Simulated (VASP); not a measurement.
A run of VASP 6.6.1 is set up as follows.

The input INCAR:

```
  PREC = Accurate
  ENCUT = 400
  EDIFF = 1E-6
  ISMEAR = 0
  SIGMA = 0.02
  LREAL = False
  LASPH = True
  NELM = 120
  ALGO = Normal
  ISIF = 2
  LWAVE = False
  LCHARG = True
  LDIPOL = True
  IDIPOL = 3
  DIPOL = 0.5 0.5 0.500
  GGA = PE
  IVDW = 12
  LELF = True
  LVHAR = True
  LVACPOTAV = True
  NBANDS = 18
  GGA_COMPAT = False
  NELMDL = -8
```

The input KPOINTS:

```
regular mesh
0
Gamma
  9 9 1
```

POSCAR

```
PtS2
1.0
    3.5410000000      0.0000000000      0.0000000000
   -1.7705000000      3.0665959548      0.0000000000
    0.0000000000      0.0000000000     32.0000000000
Pt S
1 2
Direct
    0.0000000000      0.0000000000      0.5000000000
    0.3333333333      0.6666666667      0.5367968750
    0.6666666667      0.3333333333      0.4632031250
```

Potentials or basis: VASP PAW PBE potentials, release 64 (Pt, S).

Command:

```sh
$ cat potpaw_PBE.64/Pt/POTCAR potpaw_PBE.64/S/POTCAR > POTCAR
$ mpirun -np 1 vasp_std > vasp.out
```

Question: Predict the dispersion energy per atom.

Answer: -0.279 eV.

Question: What does it give for the largest force?

Answer: 0.829 eV/Å.

Question: What does it give for the band gap on the k mesh?

Answer: 1.89 eV (least direct gap 1.95 eV).

Forces in eV/Å, atoms in the order of the input:
```
Pt   0.000  0.000  0.000
S    0.000  0.000  0.829
S    0.000  0.000 -0.829
```

Caveat: spin-orbit coupling is left out, which moves the levels of the heavy elements.

Run time: the PBE+D3(BJ) single point behind this (3 atoms in its input) took 86 s (wall time) on one MPI rank of Intel Xeon (Emerald Rapids). The host was shared with other jobs.
